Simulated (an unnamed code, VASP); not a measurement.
## Te2Mo: VASP beside the unnamed code

INCAR

```
SYSTEM = Te2Mo
ALGO = Normal ; EDIFF = 1E-6
ENCUT = 520 ; GGA = PE
ISIF = 2 ; ISMEAR = 0
LASPH = .True. ; LCHARG = .False.
LREAL = .False. ; LWAVE = .False.
NBANDS = 35 ; NELM = 80
PREC = Accurate ; SIGMA = 0.05
```

The input KPOINTS:

```
k-points
0
Gamma
  9 9 2
  0 0 0
```

File POSCAR:

```
Te2Mo
1.0
   -1.7785332447     -3.0805099428      0.0000000000
    1.7785332447     -3.0805099428      0.0000000000
    0.0000000000     -0.5132129565     15.2047171722
Te Mo
4 2
Direct
    0.6557465079      0.6557465079      0.1310943429
    0.2807631746      0.2807631746      0.6310943429
    0.6359368254      0.6359368254      0.3689056571
    0.2609534921      0.2609534921      0.8689056571
    0.6041916667      0.6041916667      0.7500000000
    0.3125083333      0.3125083333      0.2500000000
```

Input for the unnamed code:

```yaml
crystal:
  lattice:
    - [-1.7785332447, -3.0805099428, 0.0]
    - [1.7785332447, -3.0805099428, 0.0]
    - [0.0, -0.5132129565, 15.2047171722]
  atoms:
    - { symbol: Te, position: [0.6557465079, 0.6557465079, 0.1310943429] }
    - { symbol: Te, position: [0.2807631746, 0.2807631746, 0.6310943429] }
    - { symbol: Te, position: [0.6359368254, 0.6359368254, 0.3689056571] }
    - { symbol: Te, position: [0.2609534921, 0.2609534921, 0.8689056571] }
    - { symbol: Mo, position: [0.6041916667, 0.6041916667, 0.75] }
    - { symbol: Mo, position: [0.3125083333, 0.3125083333, 0.25] }
basis:
  ecutwfc: 420
kpoints:
  mp_grid: { grid: [9, 9, 2] }
hamiltonian:
  xc: pbe
scf:
  occupations: { method: gaussian, width: 0.05 }
output:
  forces: true
  stress: true
  eigenvalues: true
```

Alike in both runs: task single point; functional PBE; k mesh 9 × 9 × 2; occupations gaussian, width 0.05 eV; no spin polarisation.

|  | VASP | unnamed code |
| --- | --- | --- |
| version | VASP 6.6.1 | unnamed code |
| potentials or method | VASP PAW PBE potentials, release 64 (Te, Mo_sv) | scalar-relativistic, plane waves, PAW |
| plane-wave cutoff (eV) | 520 | 420 |
| valence electrons in the cell | 52 | 92 |

The unnamed code gave:

```
gap on the k mesh at the Fermi level (eV)                     : 1.03
least direct gap on the mesh (eV)                             : 1.03
pressure (GPa)                                                : 0.0
traceless stress, the component that is largest in VASP (GPa) : 0.06
rms of the force components (eV/Å)                            : 0.005
```

Task: Which values does VASP return?

Result: gap on the k mesh at the Fermi level (eV): 1.03; least direct gap on the mesh (eV): 1.03; pressure (GPa): 0.0; traceless stress, the component that is largest in VASP (GPa): 0.11; rms of the force components (eV/Å): 0.006.

Atom by atom the forces differ by 0.006 eV/Å (rms over components). With one functional, cell and mesh, what is left measures potentials, basis and numerics. VASP's potentials hold 52 valence electrons a cell and the unnamed code's 92, so a difference there can come from the potentials and not from the codes.

Spin-orbit coupling is off throughout.

Cost of the runs:

- unnamed code: 12 s of wall time on 2 threads of an Arm Neoverse V2, started by `dft run input.yaml --threads 2 --pin off --max-ram 5120MiB --backend cpu --events-out ev --progress --plain --runs-dir out`.

Each time is that of a single run on a host shared with other jobs, which can slow it. A run may also have computed things that aren't shown. The unnamed code was a development build. These times show the scale of the cost.
